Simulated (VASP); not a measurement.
The system is SiB2.

```xyz
6
Lattice="3.9153 0.0000 0.0000 0.0000 3.9153 0.0000 0.0000 0.0000 3.9153" Properties=species:S:1:pos:R:3 pbc="T T T"
Si    0.0000    0.0000    0.0000
Si    1.9577    1.9577    1.9577
B     0.9788    0.9788    0.9788
B     2.9365    2.9365    0.9788
B     2.9365    0.9788    2.9365
B     0.9788    2.9365    2.9365
```

The cell was generated, and may not be a known phase.

| Property | Result |
| --- | --- |
| Program | VASP 6.6.1 |
| Task | relaxation of cell and atoms |
| Functional | PBE |
| Potentials or basis | VASP PAW PBE potentials, release 64 (Si, B) |
| Cutoff | 500 eV |
| k mesh | 4 × 4 × 4 |
| Occupations | gaussian, width 0.2 eV |
| Spin | no spin polarisation |

At the start: pressure 88.7 GPa; volume 10.00 Å³/atom.

Question: Where does the relaxation end?

Answer: Over 3 steps the energy falls by 1021.1 meV/atom and the volume is 15.11 Å³/atom (+51.1 %); space group Pn-3m (No. 224, to 0.1 Å) before and after.

Step by step:
| step | energy change (eV) | largest force (eV/Å) | pressure (GPa) | volume (Å³) |
| --- | --- | --- | --- | --- |
| 1 | 0.0000 | 0.0000 | 88.70 | 60.02 |
| 2 | -3.9235 | 0.0000 | -17.19 | 122.12 |
| 3 | -6.1267 | 0.0000 | -0.42 | 90.66 |

Final structure:
```yaml
crystal:
  lattice:
    - [4.49240, 0.00000, 0.00000]
    - [0.00000, 4.49240, 0.00000]
    - [0.00000, 0.00000, 4.49240]
  atoms:
    - { symbol: Si, position: [0.00000, 0.00000, 0.00000] }
    - { symbol: Si, position: [0.50000, 0.50000, 0.50000] }
    - { symbol: B, position: [0.25000, 0.25000, 0.25000] }
    - { symbol: B, position: [0.75000, 0.75000, 0.25000] }
    - { symbol: B, position: [0.75000, 0.25000, 0.75000] }
    - { symbol: B, position: [0.25000, 0.75000, 0.75000] }
```

Caveat: the k points lie up to 0.35 Å⁻¹ apart in the final cell, too coarse for converged energies and pressures of a metal; the volume moved by over 15 % at a fixed basis, so the end points are rough.

The PBE cell relaxation behind this (6 atoms in its input) took 27 s of wall time on one MPI rank of Intel Xeon 8481C. Launch command: `mpirun -np 1 vasp_std > vasp.out`. The host was shared with other jobs.
